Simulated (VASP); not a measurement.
# GaN in VASP: further runs

The runs below take GaN through single point, with PBE.

All numbers are computed with VASP 6.6.1; they aren't measurements. Logs are shortened: lines on timing, memory, paths and dates and some standing lists are left out, and cuts for length are marked.

## Step 1: The cell of the first run

The cell holds a slab with vacuum, 2 atoms: a = 3.343 Å, b = 3.343 Å, c = 28.000 Å, α = 90.00°, β = 90.00°, γ = 120.00°.

## Step 2: Single point, PBE

File INCAR:

```
PREC     = Accurate       # precision mode
ENCUT    = 520            # plane-wave cutoff, eV
EDIFF    = 1E-6           # SCF threshold, eV
ISMEAR   = 0              # smearing method
SIGMA    = 0.02           # smearing width, eV
LREAL    = False          # projectors in reciprocal space
LASPH    = True           # aspherical terms in the spheres
NELM     = 120            # most SCF steps
ALGO     = Normal         # electronic algorithm
ISIF     = 2              # what is computed and relaxed
LWAVE    = False          # write WAVECAR
LCHARG   = False          # write CHGCAR
LDIPOL   = True         
IDIPOL   = 3            
DIPOL    = 0.5 0.5 0.500
GGA      = PE             # functional
NBANDS   = 16             # bands
GGA_COMPAT= False        
NELMDL   = -8
```

File KPOINTS:

```
regular mesh
0
Gamma
  12 12 1
```

File POSCAR:

```
GaN
1.0
    3.3430000000      0.0000000000      0.0000000000
   -1.6715000000      2.8951229249      0.0000000000
    0.0000000000      0.0000000000     28.0000000000
Ga N
1 1
Direct
    0.3333333333      0.6666666667      0.5076607143
    0.6666666667      0.3333333333      0.4923392857
```

Potentials or basis: VASP PAW PBE potentials, release 64 (Ga_d, N).

Launch:

```bash
$ cat potpaw_PBE.64/Ga_d/POTCAR potpaw_PBE.64/N/POTCAR > POTCAR
$ mpirun -np 1 vasp_std > vasp.out
```

OUTCAR:

```text
PREC = Accurate
   ENCUT = 520
   EDIFF = 1E-6
   ISMEAR = 0
   LREAL = False
   LASPH = True
   NELM = 120
   ISIF = 2
   GGA = PE
   NELMDL = -8

 ion  position               nearest neighbor table
   1  0.333  0.667  0.508-   2 1.98   2 1.98   2 1.98
   2  0.667  0.333  0.492-   1 1.98   1 1.98   1 1.98

  LATTYP: Found a hexagonal cell.
 ALAT       =     3.3430000000
 C/A-ratio  =     8.3757104397

  Lattice vectors:

 A1 = (   3.3430000000,   0.0000000000,   0.0000000000)
 A2 = (  -1.6715000000,   2.8951229249,   0.0000000000)
 A3 = (   0.0000000000,   0.0000000000,  28.0000000000)

Analysis of symmetry for initial positions (statically):
=====================================================================
 Subroutine PRICEL returns:
 Original cell was already a primitive cell.

 Routine SETGRP: Setting up the symmetry group for a
 hexagonal supercell.

 Subroutine GETGRP returns: Found  6 space group operations
 (whereof  6 operations were pure point group operations)
 out of a pool of 24 trial point group operations.

The static configuration has the point symmetry C_3v.

Analysis of symmetry for dynamics (positions and initial velocities):
=====================================================================
 Subroutine PRICEL returns:
 Original cell was already a primitive cell.

 Routine SETGRP: Setting up the symmetry group for a
 hexagonal supercell.

 Subroutine GETGRP returns: Found  6 space group operations
 (whereof  6 operations were pure point group operations)
 out of a pool of 24 trial point group operations.

The dynamic configuration has the point symmetry C_3v.

 Subroutine INISYM returns: Found  6 space group operations
 (whereof  6 operations are pure point group operations),
 and found     1 'primitive' translations

----------------------------------------------------------------------------------------

                                     Primitive cell

  volume of cell :     270.9951

  direct lattice vectors                    reciprocal lattice vectors
     3.343000000  0.000000000  0.000000000     0.299132516  0.172704238  0.000000000
    -1.671500000  2.895122925  0.000000000     0.000000000  0.345408477  0.000000000
     0.000000000  0.000000000 28.000000000     0.000000000  0.000000000  0.035714286

  length of vectors
     3.343000000  3.343000000 28.000000000     0.345408477  0.345408477  0.035714286

  position of ions in fractional coordinates (direct lattice)
     0.333333333  0.666666667  0.507660714
     0.666666667  0.333333333  0.492339286

  ion indices of the primitive-cell ions
   primitive index   ion index
                 1           1
                 2           2

----------------------------------------------------------------------------------------

 KPOINTS: regular mesh

Automatic generation of k-mesh.
 Grid dimensions read from file:
 generate k-points for:   12   12    1

 Generating k-lattice:

  Cartesian coordinates                     Fractional coordinates (reciprocal lattice)
     0.024927710  0.014392020  0.000000000     0.083333333  0.000000000  0.000000000
     0.000000000  0.028784040  0.000000000     0.000000000  0.083333333  0.000000000
     0.000000000  0.000000000  0.035714286     0.000000000  0.000000000  1.000000000

  Length of vectors
     0.028784040  0.028784040  0.035714286

  Shift w.r.t. Gamma in fractional coordinates (k-lattice)
     0.000000000  0.000000000  0.000000000

 Subroutine IBZKPT returns following result:
 ===========================================

 Found     19 irreducible k-points:

 Following reciprocal coordinates:
            Coordinates               Weight
  0.000000  0.000000  0.000000      1.000000
  0.083333  0.000000  0.000000      6.000000
  0.166667 -0.000000  0.000000      6.000000
  0.250000 -0.000000  0.000000      6.000000
  0.333333  0.000000  0.000000      6.000000
  0.416667 -0.000000  0.000000      6.000000
[... 11 lines left out ...]
  0.333333  0.250000  0.000000     12.000000
  0.333333  0.333333  0.000000      2.000000
   k-points           NKPTS =     19   k-points in BZ     NKDIM =     19   number of bands    NBANDS=     16
   number of dos      NEDOS =    301   number of ions     NIONS =      2
   total plane-waves  NPLWV = 164640
   dimension x,y,z NGX =    28 NGY =   28 NGZ =  210
   dimension x,y,z NGXF=    56 NGYF=   56 NGZF=  420
   ions per type =               1   1
   NGX,Y,Z   is equivalent  to a cutoff of  13.92, 13.92, 12.47 a.u.
   NGXF,Y,Z  is equivalent  to a cutoff of  27.85, 27.85, 24.94 a.u.
 SYSTEM =  unknown system
   PREC   = accura    normal or accurate (medium, high low for compatibility)
   ISTART =      0    job   : 0-new  1-cont  2-samecut
   ICHARG =      2    charge: 1-file 2-atom 10-const
   ISPIN  =      1    spin polarized calculation?
   LNONCOLLINEAR =      F non collinear calculations
   LSORBIT =      F    spin-orbit coupling
   LASPH  =      T    aspherical Exc in radial PAW
   ENCUT  =  520.0 eV  38.22 Ry    6.18 a.u.   6.22  6.22 52.06*2*pi/ulx,y,z
   NELM   =    120;   NELMIN=  2; NELMDL= -8     # of ELM steps
   EDIFF  = 0.1E-05   stopping-criterion for ELM
   LREAL  =      F    real-space projection
   EDIFFG = 0.1E-04   stopping-criterion for IOM
   NSW    =      0    number of steps for IOM
   IBRION =     -1    ionic relax: 0-MD 1-quasi-New 2-CG
   NFREE  =      0    steps in history (QN), initial steepest desc. (CG)
   ISIF   =      2    stress and relaxation
   ISYM   =      2    0-nonsym 1-usesym 2-fastsym
   POTIM  = 0.5000    time-step for ionic-motion
   TEBEG  =    0.0;   TEEND  =   0.0 temperature during run
   PSTRESS=    0.0 pullay stress
   NELECT =      18.0000    total number of electrons
   NUPDOWN=      -1.0000    fix difference up-down
   EMIN   =  10.00;   EMAX   =-10.00  energy-range for DOS
   EFERMI =   0.00;   METHOD = LEGACY
   ISMEAR =     0;   SIGMA  =   0.02  broadening in eV -4-tet -1-fermi 0-gaus
   EFERMI_NEDOS =   21; number of points for ismear=-14 and -15
   IALGO  =     38    algorithm
   IMIX   =      4    mixing-type and parameters
     AMIX     =   0.40;   BMIX     =  1.00
     AMIX_MAG =   1.60;   BMIX_MAG =  1.00
  volume/ion in A,a.u.               =     135.50       914.38
  Fermi-wavevector in a.u.,A,eV,Ry     =   0.662997  1.252884  5.980653  0.439566
  Thomas-Fermi vector in A             =   1.736240
   LORBIT       =      0    0 simple, 1 ext, 2 COOP (PROOUT), +10 PAW based schemes
   GGA     = PE    functional components
   LHFCALC =     F    Hartree Fock is set to
   AEXX    =    0.0000 exact exchange contribution
   IVDW    =     0    specifies the selected vdW correction
   LEPSILON=     F    determine dielectric tensor
   LRPA    =     F    only Hartree local field effects (RPA)
 non-spin polarized calculation
 Gauss-broadening in eV      SIGMA  =   0.02
  energy-cutoff  :      520.00
  volume of cell :      271.00
 maximum number of plane-waves:      7341
 NGX is ok and might be reduce to    28
   NGX = 13   NGY = 13   NGZ =105

 number of electron      18.0000001 magnetization

 dipolmoment           0.000000      0.000000     -0.109748 electrons x Angstroem

 Free energy of the ion-electron system (eV)
  ---------------------------------------------------
  ext. energy  EPLUGINS =         0.00000000
  ---------------------------------------------------
  free energy    TOTEN  =       -10.92704827 eV

  energy without entropy =      -10.92704827  energy(sigma->0) =      -10.92704827

 E-fermi :  -4.5805     XC(G=0):  -1.5749

 val. band max:       -4.7279439749   @ k =   0.3333   0.3333   0.0000
 cond. band min:      -3.1835998813   @ k =   0.0000   0.0000   0.0000
 fundamental gap:      1.5443440936
 Fermi energy:        -4.5804614048

 k-point     1 :       0.0000    0.0000    0.0000
  band No.  band energies     occupation
      1     -19.1263      2.00000
      2     -18.0668      2.00000
      3     -18.0668      2.00000
      4     -17.9551      2.00000
      5     -17.9551      2.00000
      6     -17.3062      2.00000
[... 8 lines left out ...]
     15       1.8043      0.00000
     16       2.1944      0.00000

 k-point     2 :       0.0833    0.0000    0.0000
  band No.  band energies     occupation
      1     -19.0984      2.00000
      2     -18.0761      2.00000
      3     -18.0606      2.00000
      4     -17.9594      2.00000
      5     -17.9513      2.00000
      6     -17.2521      2.00000
[... 8 lines left out ...]
     15       1.9427      0.00000
     16       2.3026      0.00000

 k-point     3 :       0.1667   -0.0000    0.0000
  band No.  band energies     occupation
      1     -19.0298      2.00000
      2     -18.0946      2.00000
      3     -18.0468      2.00000
      4     -17.9705      2.00000
      5     -17.9371      2.00000
      6     -17.0909      2.00000
[... 8 lines left out ...]
     15       2.3333      0.00000
     16       2.6244      0.00000

 k-point     4 :       0.2500   -0.0000    0.0000
  band No.  band energies     occupation
      1     -18.9553      2.00000
      2     -18.1068      2.00000
      3     -18.0355      2.00000
      4     -17.9847      2.00000
      5     -17.9093      2.00000
      6     -16.8276      2.00000
[... 8 lines left out ...]
     15       2.8112      0.00000
     16       3.1551      0.00000
[... 229 lines left out ...]
 k-point    17 :       0.2500    0.2500    0.0000
  band No.  band energies     occupation
      1     -18.8525      2.00000
      2     -18.1062      2.00000
      3     -18.0460      2.00000
      4     -18.0017      2.00000
      5     -17.8623      2.00000
      6     -16.0554      2.00000
[... 8 lines left out ...]
     15       4.3791      0.00000
     16       4.8940      0.00000

 k-point    18 :       0.3333    0.2500    0.0000
  band No.  band energies     occupation
      1     -18.8387      2.00000
      2     -18.1013      2.00000
      3     -18.0497      2.00000
      4     -18.0055      2.00000
      5     -17.8581      2.00000
      6     -15.8635      2.00000
[... 8 lines left out ...]
     15       4.9294      0.00000
     16       5.4480      0.00000

 k-point    19 :       0.3333    0.3333    0.0000
  band No.  band energies     occupation
      1     -18.8314      2.00000
      2     -18.0998      2.00000
      3     -18.0517      2.00000
      4     -18.0076      2.00000
      5     -17.8602      2.00000
      6     -15.7891      2.00000
[... 8 lines left out ...]
     15       5.6751      0.00000
     16       5.9042      0.00000

------------------------ aborting loop because EDIFF is reached ----------------------------------------

 vacuum level on the upper side and lower side of the slab       (xc-potential included)        -1.015         0.998

  FORCE on cell =-STRESS in cart. coord.  units (eV):
  Direction    XX          YY          ZZ          XY          YZ          ZX
  --------------------------------------------------------------------------------------
  -------------------------------------------------------------------------------------
  Total       -3.7330883     -3.7330883     -0.7834472     -0.0000000      0.0000000      0.0000000
  in kB      -22.0707669    -22.0707669     -4.6318971     -0.0000000      0.0000000      0.0000000
  external PRESSURE =     -16.2578103 kB  Pullay stress =       0.0000000 kB

 VOLUME and BASIS-vectors are now :
 -----------------------------------------------------------------------------
  energy-cutoff  :      520.00
  volume of cell :      271.00
      direct lattice vectors                 reciprocal lattice vectors
     3.343000000  0.000000000  0.000000000     0.299132516  0.172704238  0.000000000
    -1.671500000  2.895122925  0.000000000     0.000000000  0.345408477  0.000000000
     0.000000000  0.000000000 28.000000000     0.000000000  0.000000000  0.035714286

 POSITION                                       TOTAL-FORCE (eV/Angst)
 -----------------------------------------------------------------------------------
     -0.00000      1.93008     14.21450         0.000000     -0.000000     -1.805733
      1.67150      0.96504     13.78550        -0.000000      0.000000      1.805733
 -----------------------------------------------------------------------------------
    total drift:                               -0.000001      0.000001     -0.000332

  FREE ENERGIE OF THE ION-ELECTRON SYSTEM (eV)
  ---------------------------------------------------
  free  energy   TOTEN  =       -10.9270482657 eV

  energy  without entropy=      -10.9270482657  energy(sigma->0) =      -10.92704827

 vacuum level on the upper side and lower side of the slab        -0.140         1.913
```

It took 5.3 min on 1 thread of Intel Xeon (Emerald Rapids), shared host; peak memory 0.45 GiB.

What came out:

```
Free energy            : -10.9270 eV
Largest force          : 1.806 eV/Å
Band gap on the k mesh : 1.54 eV (least direct gap 1.72 eV)
```

Forces in eV/Å, atoms in the order of the input:
```
Ga   0.000  0.000 -1.806
N    0.000  0.000  1.806
```

Levels at points of the mesh, in eV from the valence-band top:
```
           k point  band 5  band 6  band 7  band 8  band 9  band 10  band 11  band 12  band 13  band 14
(0.00, 0.00, 0.00)  -13.23  -12.58   -2.52   -0.17   -0.17     1.54     4.06     4.82     5.49     6.24
(0.50, 0.00, 0.00)  -13.11  -11.33   -5.38   -1.51   -0.35     3.19     4.99     7.77     8.78     9.14
```

## Step 3: Single point, PBE

This run uses another cell than the first one.

File INCAR:

```
SYSTEM = GaN
PREC = Accurate
ENCUT = 520
EDIFF = 1E-6
ISMEAR = 0
SIGMA = 0.02
LREAL = .False.
LASPH = .True.
NELM = 120
ALGO = Normal
ISIF = 2
LWAVE = .False.
LCHARG = .True.
LDIPOL = .True.
IDIPOL = 3
DIPOL = 0.5 0.5 0.500
GGA = PE
LELF = .True.
LVHAR = .True.
LVACPOTAV = .True.
NBANDS = 16
GGA_COMPAT = .False.
NELMDL = -8
```

File KPOINTS:

```
regular mesh
0
Gamma
  12 12 1
  0 0 0
```

File POSCAR:

```
GaN
1.0
    3.2190000000      0.0000000000      0.0000000000
   -1.6095000000      2.7877357748      0.0000000000
    0.0000000000      0.0000000000     28.0000000000
Ga N
1 1
Direct
    0.3333333333      0.6666666667      0.5127500000
    0.6666666667      0.3333333333      0.4872500000
```

Potentials or basis: VASP PAW PBE potentials, release 64 (Ga_d, N).

Launch:

```bash
$ cat potpaw_PBE.64/Ga_d/POTCAR potpaw_PBE.64/N/POTCAR > POTCAR
$ mpirun -np 1 vasp_std > vasp.out
```

Wall time 2.8 min (1 thread of Intel Xeon (Emerald Rapids), shared host); peak memory 0.34 GiB.

The run converged. Its results:

```yaml
Free_energy: -10.3856 eV
Largest_force: 3.370 eV/Å
Band_gap_on_the_k_mesh: 1.07 eV
```

Forces in eV/Å, atoms in the order of the input:
```
Ga   0.000  0.000 -3.370
N    0.000  0.000  3.370
```

Levels at points of the mesh, in eV from the valence-band top:
| k point | band 5 | band 6 | band 7 | band 8 | band 9 | band 10 | band 11 | band 12 | band 13 | band 14 |
| --- | --- | --- | --- | --- | --- | --- | --- | --- | --- | --- |
| (0.00, 0.00, 0.00) | -13.47 | -13.09 | -3.84 | 0.00 | 0.00 | 1.07 | 3.39 | 3.93 | 4.72 | 5.65 |
| (0.50, 0.00, 0.00) | -13.33 | -11.55 | -5.49 | -1.29 | -1.14 | 1.97 | 4.51 | 7.41 | 8.17 | 8.61 |
